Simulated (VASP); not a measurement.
**Pt: single point with r2SCAN**

Pt:

```
Pt
1.0
     0.00000    1.95899    1.95899
     1.95899    0.00000    1.95899
     1.95899    1.95899    0.00000
Pt
1
Cartesian
  0.0000 0.0000 0.0000
```

```
Program                : VASP 6.6.1
Task                   : single point
Functional             : r2SCAN
Potentials or basis    : VASP PAW PBE potentials, release 64 (Pt)
Cutoff                 : 550 eV
k mesh                 : 18 × 18 × 18
Occupations            : gaussian, width 0.1 eV
Spin                   : no spin polarisation
Dipole correction      : no
Further INCAR settings : ALGO = Normal; EDIFF = 1e-06; NBANDS = 11
```

| Property | Result |
| --- | --- |
| Pressure | 5.6 GPa |
| Band gap on the k mesh | zero (bands 5 and 6 overlap by 2.39 eV) |

Levels at points of the mesh, in eV from the Fermi level:
```tsv
k point	band 1	band 2	band 3	band 4	band 5	band 6	band 7	band 8	band 9	band 10
(0.00, 0.00, 0.00)	-10.53	-3.94	-3.94	-3.94	-1.76	-1.76	15.47	20.66	20.66	20.66
(0.50, 0.00, 0.00)	-7.61	-4.04	-4.04	-0.32	0.02	0.02	6.18	15.12	19.98	19.98
(0.50, 0.50, 0.00)	-7.34	-6.90	-0.06	0.52	0.52	1.94	9.38	12.03	12.03	21.33
```

Run time: 100 s on 1 thread of Intel Xeon 8481C, with other jobs on the host, peak memory 0.17 GiB.

Caveat: the cell stands under pressure; the PAW data sets were made with another functional, which shifts forces and pressure a little; spin-orbit coupling is left out, which moves the levels of the heavy elements.
